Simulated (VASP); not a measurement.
A run of VASP 6.6.1 is set up as follows.

INCAR

```
SYSTEM = Ga36H3N37
  PREC = Accurate
  ENCUT = 520
  EDIFF = 1E-6
  ISMEAR = 0
  SIGMA = 0.03
  LREAL = Auto
  LASPH = .True.
  NELM = 120
  ALGO = Normal
  ISIF = 2
  LWAVE = .False.
  LCHARG = .False.
  GGA = PE
  IVDW = 12
  NBANDS = 372
  GGA_COMPAT = .False.
  NELMDL = -8
```

File KPOINTS:

```
regular mesh
0
Gamma
  1 1 1
  0 0 0
```

File POSCAR:

```
Ga36H3N37
1.0
    9.5670000000      0.0000000000      0.0000000000
    0.0000000000     10.3700000000      0.0000000000
    0.0000000000      0.0000000000     21.9440950296
Ga N H
36 37 3
Direct
    0.1666666700      0.0000000000      0.1139258600
    0.0000000000      0.2500000000      0.1558772400
    0.0002978800      0.0058525500      0.2416947600
    0.1667078300      0.2563546200      0.2811833500
    0.1691350100      0.0028658100      0.3715102200
    0.0003101700      0.2713575500      0.3970731700
    0.1666666700      0.5000000000      0.1139258600
    0.0000000000      0.7500000000      0.1558772400
   -0.0000741600      0.5067769200      0.2414759400
    0.1682671400      0.7570821200      0.2823531900
    0.1656153200      0.5056223100      0.3696217200
    0.0004324800      0.7713449500      0.3957450400
    0.5000000000      0.0000000000      0.1139258600
    0.3333333300      0.2500000000      0.1558772400
    0.3333332500      0.0058998800      0.2416049500
    0.4999565600      0.2563679500      0.2811862000
    0.4975263200      0.0028686900      0.3715111300
    0.3333079200      0.2712262000      0.3974468400
    0.5000000000      0.5000000000      0.1139258600
    0.3333333300      0.7500000000      0.1558772400
    0.3333336100      0.5067579700      0.2411973100
    0.4984011400      0.7570805400      0.2823498300
    0.5010352700      0.5056236300      0.3696284100
    0.3333383000      0.7657871600      0.4074451600
    0.8333333300      0.0000000000      0.1139258600
    0.6666666700      0.2500000000      0.1558772400
    0.6663661400      0.0058567500      0.2416949400
    0.8333352100      0.2570421400      0.2811429400
    0.8333347500      0.0043385200      0.3711421700
    0.6663727100      0.2713870700      0.3970378200
    0.8333333300      0.5000000000      0.1139258600
    0.6666666700      0.7500000000      0.1558772400
    0.6667421200      0.5067809300      0.2414724400
    0.8333349700      0.7568235300      0.2806552600
    0.8333481900      0.5044543800      0.3712812200
    0.6662411500      0.7713587400      0.3957348900
    0.1666666700      0.1885000000      0.1139258600
    0.0000000000      0.4385000000      0.1558772400
   -0.0000333700      0.1931834400      0.2426687200
    0.1669920200      0.4441479000      0.2820736600
    0.1671562400      0.1920704000      0.3687405000
    0.0006901800      0.4457550700      0.4088724000
    0.1666666700      0.6885000000      0.1139258600
    0.0000000000      0.9385000000      0.1558772400
    0.0008991100      0.6936528900      0.2426467100
    0.1669303400      0.9448090300      0.2823184800
    0.1678521300      0.6929394900      0.3683595300
    0.0002884000      0.9453212900      0.4083201100
    0.5000000000      0.1885000000      0.1139258600
    0.3333333300      0.4385000000      0.1558772400
    0.3333403000      0.1932152100      0.2425847100
    0.4996777300      0.4441559900      0.2820771200
    0.4994940000      0.1920853500      0.3687692600
    0.3333297900      0.4466113900      0.4094440100
    0.5000000000      0.6885000000      0.1139258600
    0.3333333300      0.9385000000      0.1558772400
    0.3333318900      0.6933158600      0.2424033000
    0.4997347200      0.9448141800      0.2823184500
    0.4988275300      0.6929495900      0.3683508400
    0.3333335100      0.9448171500      0.4099870200
    0.8333333300      0.1885000000      0.1139258600
    0.6666666700      0.4385000000      0.1558772400
    0.6666927400      0.1931871400      0.2426702800
    0.8333350800      0.4446180600      0.2823357900
    0.8333371500      0.1923185000      0.3686761000
    0.6659768300      0.4457654400      0.4088666500
    0.8333333300      0.6885000000      0.1139258600
    0.6666666700      0.9385000000      0.1558772400
    0.6657730400      0.6936544700      0.2426438500
    0.8333298200      0.9445449700      0.2821874500
    0.8333336900      0.6918135400      0.3680209700
    0.6663736200      0.9453329800      0.4083192800
    0.3333145400      0.6614767600      0.4878351200
    0.3333504400      0.5654054700      0.4707947700
    0.2469854700      0.6756783000      0.5143784000
    0.4195689300      0.6757168200      0.5144217000
```

Potentials or basis: VASP PAW PBE potentials, release 64 (Ga_d, N, H).

Run with:

```sh
$ cat potpaw_PBE.64/Ga_d/POTCAR potpaw_PBE.64/N/POTCAR potpaw_PBE.64/H/POTCAR > POTCAR
$ mpirun -np 1 vasp_gam > vasp.out
```

Question: What does it give for the largest force?

Answer: 2.467 eV/Å.

Question: What does it give for the band gap on the k mesh?

Answer: 0.69 eV.

Forces on the atoms (eV/Å):
```
Ga  -0.001  1.881  1.559
Ga  -0.003 -0.984 -1.238
Ga  -0.002  0.001  0.004
Ga   0.000  0.001 -0.017
Ga   0.007 -0.014  0.026
Ga  -0.003  0.023  0.005
Ga  -0.005  1.931  1.535
Ga   0.040 -0.966 -1.196
Ga   0.000  0.006  0.002
Ga   0.001  0.002 -0.004
Ga  -0.001  0.000  0.020
Ga   0.004  0.026  0.008
Ga   0.001  1.881  1.559
Ga   0.000 -0.983 -1.247
Ga   0.000  0.000  0.006
Ga   0.000  0.000 -0.015
Ga  -0.006 -0.012  0.026
Ga   0.002  0.020  0.000
Ga   0.005  1.931  1.535
Ga   0.000 -0.961 -1.202
Ga   0.000  0.005  0.001
Ga  -0.001  0.003 -0.004
Ga   0.004  0.001  0.018
Ga   0.001  0.032  0.000
Ga   0.000  1.880  1.548
Ga   0.002 -0.984 -1.238
Ga   0.002  0.001  0.004
Ga   0.000  0.004 -0.011
Ga  -0.001 -0.010  0.026
Ga   0.000  0.021  0.012
Ga   0.000  1.922  1.546
Ga  -0.039 -0.966 -1.196
Ga   0.000  0.005  0.004
Ga   0.000  0.003 -0.012
Ga  -0.003  0.002  0.021
Ga  -0.005  0.026  0.009
N   -0.001 -0.598  0.411
N    0.001 -0.315 -0.725
N    0.002  0.002  0.010
N    0.000 -0.004 -0.007
N    0.001  0.002  0.018
N    0.002 -0.024 -0.008
N   -0.002 -0.645  0.384
N    0.006 -0.305 -0.752
N   -0.002 -0.001  0.005
N    0.001  0.002 -0.012
N   -0.008 -0.012  0.003
N   -0.001 -0.013 -0.014
N    0.001 -0.598  0.411
N    0.000 -0.328 -0.759
N   -0.001  0.002  0.009
N   -0.001 -0.004 -0.008
N   -0.002  0.001  0.011
N   -0.002 -0.024 -0.004
N    0.002 -0.645  0.384
N    0.000 -0.305 -0.778
N    0.000 -0.001  0.006
N   -0.001  0.001 -0.012
N    0.006 -0.013  0.005
N   -0.001  0.006 -0.018
N    0.000 -0.590  0.414
N   -0.001 -0.315 -0.725
N   -0.001  0.002  0.011
N    0.000 -0.003 -0.007
N    0.002 -0.003  0.008
N    0.000 -0.022 -0.009
N    0.000 -0.640  0.401
N   -0.006 -0.305 -0.752
N    0.002 -0.001  0.006
N    0.000  0.002 -0.011
N    0.001 -0.010  0.009
N    0.002 -0.015 -0.014
N    0.001 -0.015  0.041
H    0.000 -0.003 -0.006
H   -0.001  0.005 -0.009
H    0.000  0.005 -0.010
```

Caveat: the k points lie up to 0.66 Å⁻¹ apart; there is no dipole correction, which matters where the two faces differ; semilocal functionals underestimate gaps, and a narrow one can read as zero.

Time and hardware: the PBE+D3(BJ) single point behind this (76 atoms in its input) needed 86 min of wall time on one MPI rank of Intel Xeon 8259CL. The host was shared with other jobs.
